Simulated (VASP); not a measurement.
# TiZn3 (Pm-3m) in VASP: notebook, part 2 of 2

VASP 6.6.1. The steps go on from the part before.

### Step 3. Vibrations by perturbation theory, LDA

This run uses another cell than the first one, of 13.81 Å³/atom.

File INCAR:

```
SYSTEM = TiZn3
PREC = Accurate
ENCUT = 520
EDIFF = 1E-8
ISMEAR = -1
SIGMA = 0.15
LREAL = .FALSE.
LASPH = .TRUE.
NELM = 100
ALGO = Normal
ISIF = 2
LWAVE = .FALSE.
LCHARG = .FALSE.
NBANDS = 32
IBRION = 8
NSW = 1
```

File KPOINTS:

```
regular mesh
0
G
  12 12 12
  0 0 0
```

File POSCAR:

```
TiZn3
1.0
    3.8080470193      0.0000000000      0.0000000000
    0.0000000000      3.8080470193      0.0000000000
    0.0000000000      0.0000000000      3.8080470193
Ti Zn
1 3
Direct
    0.0000000000      0.0000000000      0.0000000000
    0.0000000000      0.5000000000      0.5000000000
    0.5000000000      0.0000000000      0.5000000000
    0.5000000000      0.5000000000      0.0000000000
```

Potentials or basis: VASP PAW LDA potentials, release 64 (Ti_sv, Zn).

Started as:

```
$ cat potpaw_LDA.64/Ti_sv/POTCAR potpaw_LDA.64/Zn/POTCAR > POTCAR
$ mpirun -np 1 vasp_std > vasp.out
```

OUTCAR:

```text
SYSTEM = TiZn3
   PREC = Accurate
   ENCUT = 520
   EDIFF = 1E-8
   ISMEAR = -1
   LREAL = .FALSE.
   LASPH = .TRUE.
   NELM = 100
   ISIF = 2
   IBRION = 8
   NSW = 1

 ion  position               nearest neighbor table
   1  0.000  0.000  0.000-   2 2.69   3 2.69   4 2.69   2 2.69   3 2.69   2 2.69   4 2.69   2 2.69
                             3 2.69   4 2.69   3 2.69   4 2.69
   2  0.000  0.500  0.500-   1 2.69   3 2.69   4 2.69   1 2.69   4 2.69   1 2.69   3 2.69   1 2.69
                             3 2.69   4 2.69   4 2.69   3 2.69
   3  0.500  0.000  0.500-   1 2.69   2 2.69   4 2.69   1 2.69   4 2.69   2 2.69   4 2.69   4 2.69
                             1 2.69   2 2.69   1 2.69   2 2.69
   4  0.500  0.500  0.000-   1 2.69   2 2.69   3 2.69   2 2.69   3 2.69   1 2.69   3 2.69   3 2.69
                             1 2.69   2 2.69   2 2.69   1 2.69

  LATTYP: Found a simple cubic cell.
 ALAT       =     3.8080470193

  Lattice vectors:

 A1 = (   3.8080470193,   0.0000000000,   0.0000000000)
 A2 = (   0.0000000000,   3.8080470193,   0.0000000000)
 A3 = (   0.0000000000,   0.0000000000,   3.8080470193)

Analysis of symmetry for initial positions (statically):
=====================================================================
 Subroutine PRICEL returns:
 Original cell was already a primitive cell.

 Routine SETGRP: Setting up the symmetry group for a
 simple cubic supercell.

 Subroutine GETGRP returns: Found 48 space group operations
 (whereof 48 operations were pure point group operations)
 out of a pool of 48 trial point group operations.

The static configuration has the point symmetry O_h .

Analysis of symmetry for dynamics (positions and initial velocities):
=====================================================================
 Subroutine PRICEL returns:
 Original cell was already a primitive cell.

 Routine SETGRP: Setting up the symmetry group for a
 simple cubic supercell.

 Subroutine GETGRP returns: Found 48 space group operations
 (whereof 48 operations were pure point group operations)
 out of a pool of 48 trial point group operations.

The dynamic configuration has the point symmetry O_h .

 Subroutine INISYM returns: Found 48 space group operations
 (whereof 48 operations are pure point group operations),
[... 1009 lines left out ...]
 -----------------------------------------------------------------------------
  energy-cutoff  :      520.00
  volume of cell :       55.22
      direct lattice vectors                 reciprocal lattice vectors
     3.808047019  0.000000000  0.000000000     0.262601800  0.000000000  0.000000000
     0.000000000  3.808047019  0.000000000     0.000000000  0.262601800  0.000000000
     0.000000000  0.000000000  3.808047019     0.000000000  0.000000000  0.262601800

 POSITION                                       TOTAL-FORCE (eV/Angst)
 -----------------------------------------------------------------------------------
      0.00000      0.00000      0.00000         0.000000      0.000000      0.000000
      0.00000      1.90402      1.90402         0.000000      0.000000      0.000000
      1.90402      0.00000      1.90402         0.000000      0.000000      0.000000
      1.90402      1.90402      0.00000         0.000000      0.000000      0.000000
 -----------------------------------------------------------------------------------
    total drift:                                0.000000      0.000000      0.000000

  FREE ENERGIE OF THE ION-ELECTRON SYSTEM (eV)
  ---------------------------------------------------
  free  energy   TOTEN  =       -15.1933100628 eV

  energy  without entropy=      -14.9928796749  energy(sigma->0) =      -15.09309487

[... ionic steps 2 to 3 ...]

--------------------------------------- Ionic step        4  -------------------------------------------

------------------------ aborting loop because EDIFF is reached ----------------------------------------

[... ionic steps 5 to 6 ...]

--------------------------------------- Ionic step        7  -------------------------------------------

------------------------ aborting loop because EDIFF is reached ----------------------------------------

--------------------------------------- Ionic step        8  -------------------------------------------

 Free energy of the ion-electron system (eV)
  ---------------------------------------------------
  ---------------------------------------------------
  free energy    TOTEN  =        -0.21155090 eV

  energy without entropy =       -0.21155089

------------------------ aborting loop because EDIFF is reached ----------------------------------------

 INTERNAL STRAIN TENSOR  FOR ION    2  DIRECTION 2   (eV/Angst):
 -----------------------------------------------------------------------------
     0.01091  0.00000  0.00000
     0.00000  0.01032  0.00000
     0.00000  0.00000 -0.02352

 INTERNAL STRAIN TENSOR FOR ION    4 for displacements in x,y,z  (eV/Angst):
          X           Y           Z          XY          YZ          ZX
  --------------------------------------------------------------------------------
  x     0.00000     0.00000     0.00000     0.00000     0.00000     0.00000
  y     0.00000     0.00000     0.00000     0.00000     0.00000     0.00000
  z     0.00000     0.00000     0.00000     0.00000     0.00000     0.00000

 SECOND DERIVATIVES (NOT SYMMETRIZED)
 ------------------------------------
               1X          1Y          1Z          2X          2Y          2Z          3X          3Y          3Z          4X          4Y          4Z
  1X    -9.961340   -0.000000    0.000000    0.817001    0.000000   -0.000000    4.572170   -0.000000   -0.000000    4.572170    0.000000    0.000000
  1Y    -0.000000   -9.961340    0.000000    0.000000    4.572170   -0.000000    0.000000    0.817001   -0.000000    0.000000    4.572170    0.000000
  1Z    -0.000000    0.000000   -9.961340   -0.000000    0.000000    4.572170   -0.000000    0.000000    4.572170    0.000000    0.000000    0.817001
  2X     0.800610    0.000000   -0.000000   -4.329913   -0.000000   -0.000000    1.764652    0.000000   -0.000000    1.764652    0.000000    0.000000
  2Y     0.000000    4.555528    0.000000    0.000000   -5.830758    0.000000    0.000000    1.765082    0.000000    0.000000   -0.489852    0.000000
  2Z     0.000000    0.000000    4.555528    0.000000    0.000000   -5.830758    0.000000    0.000000   -0.489852    0.000000    0.000000    1.765082
  3X     4.555528    0.000000    0.000000    1.765082    0.000000    0.000000   -5.830758    0.000000    0.000000   -0.489852    0.000000    0.000000
  3Y    -0.000000    0.800610   -0.000000    0.000000    1.764652   -0.000000   -0.000000   -4.329913   -0.000000    0.000000    1.764652    0.000000
  3Z     0.000000    0.000000    4.555528    0.000000    0.000000   -0.489852    0.000000    0.000000   -5.830758    0.000000    0.000000    1.765082
  4X     4.555528    0.000000    0.000000    1.765082    0.000000    0.000000   -0.489852    0.000000    0.000000   -5.830758    0.000000    0.000000
  4Y     0.000000    4.555528    0.000000    0.000000   -0.489852    0.000000    0.000000    1.765082    0.000000    0.000000   -5.830758    0.000000
  4Z    -0.000000   -0.000000    0.800610    0.000000   -0.000000    1.764652   -0.000000    0.000000    1.764652   -0.000000   -0.000000   -4.329913

 Eigenvectors and eigenvalues of the dynamical matrix
 ----------------------------------------------------

   1 f  =    8.283520 THz    52.046891 2PiTHz  276.308484 cm-1    34.257870 meV
             X         Y         Z           dx          dy          dz
      0.000000  0.000000  0.000000     0.801460   -0.137874    0.222595
      0.000000  1.904024  1.904024     0.036698    0.062011   -0.100115
      1.904024  0.000000  1.904024    -0.360470   -0.006313   -0.100115
      1.904024  1.904024  0.000000    -0.360470    0.062011    0.010192
[... 71 lines left out ...]
  12 f/i=    0.008502 THz     0.053420 2PiTHz    0.283597 cm-1     0.035162 meV
             X         Y         Z           dx          dy          dz
      0.000000  0.000000  0.000000    -0.192977   -0.397527    0.003562
      0.000000  1.904024  1.904024    -0.226405   -0.465666    0.004173
      1.904024  0.000000  1.904024    -0.226055   -0.466386    0.004173
      1.904024  1.904024  0.000000    -0.226055   -0.465666    0.004179

--------------------------------------------------------------------------------------------------------

 ELASTIC MODULI CONTR FROM IONIC RELAXATION (kBar)
 Direction    XX          YY          ZZ          XY          YZ          ZX
 --------------------------------------------------------------------------------
 XX           0.0000      0.0000      0.0000      0.0000      0.0000      0.0000
 YY           0.0000      0.0000      0.0000      0.0000      0.0000      0.0000
 ZZ           0.0000      0.0000      0.0000      0.0000      0.0000      0.0000
 XY           0.0000      0.0000      0.0000      0.0000      0.0000      0.0000
 YZ           0.0000      0.0000      0.0000      0.0000      0.0000      0.0000
 ZX           0.0000      0.0000      0.0000      0.0000      0.0000      0.0000
 --------------------------------------------------------------------------------
```

Wall time 40 min (1 thread of Oxide Virtual Turin-like, shared host); peak memory 1.1 GiB.

What came out:

| Property | Result |
| --- | --- |
| Highest phonon frequency at Γ | 276 cm⁻¹ |

Phonon frequencies in cm⁻¹ (negative: imaginary):
| q point | frequencies |
| --- | --- |
| (0.000, 0.000, 0.000) | 0 0 0 149 149 149 157 157 157 276 276 276 |
